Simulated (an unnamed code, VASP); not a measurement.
# C in VASP and in the unnamed code

File POSCAR:

```
C
1.0
    0.0130558426      1.7753787438      1.7753787438
    1.7753787438      0.0130558426      1.7753787438
    1.7753787438      1.7753787438      0.0130558426
C
2
Direct
    0.0000703803      0.0000703803      0.0000703803
    0.2499296197      0.2499296197      0.2499296197
```

File INCAR.step1:

```
SYSTEM = C
ALGO = Normal
EDIFF = 1E-5
ENCUT = 520
GGA = PE
ISIF = 2
ISMEAR = 0
LASPH = .True.
LCHARG = .False.
LREAL = .False.
LWAVE = .True.
NBANDS = 11
NELM = 100
PREC = Accurate
SIGMA = 0.01
```

Contents of INCAR.step2:

```
SYSTEM = C
ALGO = Normal
EDIFF = 1E-6
ENCUT = 520
GGA = PE
HFSCREEN = 0.2079
ISIF = 2
ISMEAR = 0
ISTART = 1
LASPH = .True.
LCHARG = .False.
LHFCALC = .True.
LREAL = .False.
LWAVE = .False.
NBANDS = 11
NELM = 100
PREC = Accurate
PRECFOCK = Normal
SIGMA = 0.01
```

Contents of KPOINTS:

```
k-points
0
Gamma
  8 8 8
  0 0 0
```

Input for the unnamed code:

```yaml
crystal:
  lattice:
    - [0.0130558426, 1.7753787438, 1.7753787438]
    - [1.7753787438, 0.0130558426, 1.7753787438]
    - [1.7753787438, 1.7753787438, 0.0130558426]
  atoms:
    - { symbol: C, position: [7.03803e-05, 7.03803e-05, 7.03803e-05] }
    - { symbol: C, position: [0.2499296197, 0.2499296197, 0.2499296197] }
kpoints:
  mp_grid: { grid: [8, 8, 8] }
  band_path:
    path:
      - [0.0, 0.0, 0.0]
      - [0.5, 0.0, 0.5]
      - [0.625, 0.25, 0.625]
      - [0.375, 0.375, 0.75]
      - [0.5, 0.5, 0.5]
      - [0.5, 0.25, 0.75]
      - [-0.001302, 0.364583, 0.364583]
    npoints: 1
hamiltonian:
  xc: hse06
scf:
  occupations: { method: fixed }
  n_extra_bands: 4
output:
  forces: true
  stress: true
  eigenvalues: true
```

Change from the starting cell: epitaxial_111 strain -1.0%.

Alike in both runs: task single point; functional HSE06; k mesh 8 × 8 × 8; no spin polarisation.

```csv
,VASP,unnamed code
version,VASP 6.6.1,unnamed code
potentials or method,"VASP PAW PBE potentials, release 64 (C)","plane waves, PAW"
plane-wave cutoff (eV),520,420
occupations,"gaussian, width 0.01 eV",fixed
valence electrons in the cell,8,8
```

```csv
,VASP,unnamed code,unnamed code less VASP
gap on the k mesh at the Fermi level (eV),5.32,5.33,+0.008
pressure (GPa),4.2,3.2,-0.99
"traceless stress, the component that is largest in VASP (GPa)",-4.57,-4.53,+0.033
rms of the force components (eV/Å),0.011,0.008,-0.0023
```

Atom by atom the forces differ by 0.002 eV/Å (rms over components). The unnamed code's warnings: stress exchange threshold loose, stress scf threshold loose.

How long it took:

|  | VASP | unnamed code |
| --- | --- | --- |
| wall time | not given | 16 s |
| run on | 1 core | 2 threads |
| processor | Intel Xeon Platinum 8259CL (Skylake/Cascade Lake) | AMD EPYC 7R13 (Zen 3) |
| GPUs | none | 1 NVIDIA H100 GPU |
| launch command | `mpirun -np 1 vasp_std > vasp.out` | not recorded |

Each time is that of a single run on a shared host, so it is rough. A time includes anything else that the run computed. The unnamed code was a development build. These times show the scale of the cost.
